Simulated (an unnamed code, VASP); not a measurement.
Te2Mo: VASP beside the unnamed code

```
Te Mo
1.0
     3.50388    0.00000    0.00000
    -1.75194    3.03445    0.00000
     0.00000    0.00000   24.76772
Te Mo
4 2
Direct
  0.33333 0.66667 0.18169
  0.33333 0.66667 0.32841
  0.50000 0.66667 0.48708
  0.50000 0.66667 0.63380
  0.66667 0.33333 0.25505
  0.83333 0.33333 0.56044
```

Alike in both runs: task single point; functional PBE; dispersion D3(BJ); k mesh 9 × 9 × 1; occupations gaussian, width 0.05 eV; no spin polarisation.

|  | VASP | unnamed code |
| --- | --- | --- |
| version | VASP 6.6.1 | unnamed code |
| potentials or method | VASP PAW PBE potentials, release 64 (Te, Mo_sv) | scalar-relativistic, plane waves, PAW |
| plane-wave cutoff (eV) | 520 | 420 |
| valence electrons in the cell | 52 | 92 |

```csv
,VASP,unnamed code,unnamed code less VASP
gap on the k mesh at the Fermi level (eV),1.14,1.13,-0.004
least direct gap on the mesh (eV),1.16,1.16,+0.001
rms of the force components (eV/Å),0.014,0.013,-0.0009
```

VASP's potentials hold 52 valence electrons a cell and the unnamed code's 92, so a difference there can come from the potentials and not from the codes.

Spin-orbit coupling is off throughout.

Cost of the runs:

|  | VASP | unnamed code |
| --- | --- | --- |
| wall time | not given | 34 s |
| run on | 1 core | 2 threads |
| processor | Intel Xeon Platinum 8375C (Ice Lake) | Arm Neoverse V2 |
| launch command | `mpirun -np 1 vasp_std > vasp.out` | `dft run input.yaml --threads 2 --pin off --max-ram 6144MiB --backend cpu --events-out ev --progress --plain --runs-dir out` |

Each run was timed once on a shared host, so it is rough. A time includes anything else that the run computed. The unnamed code was a development build.
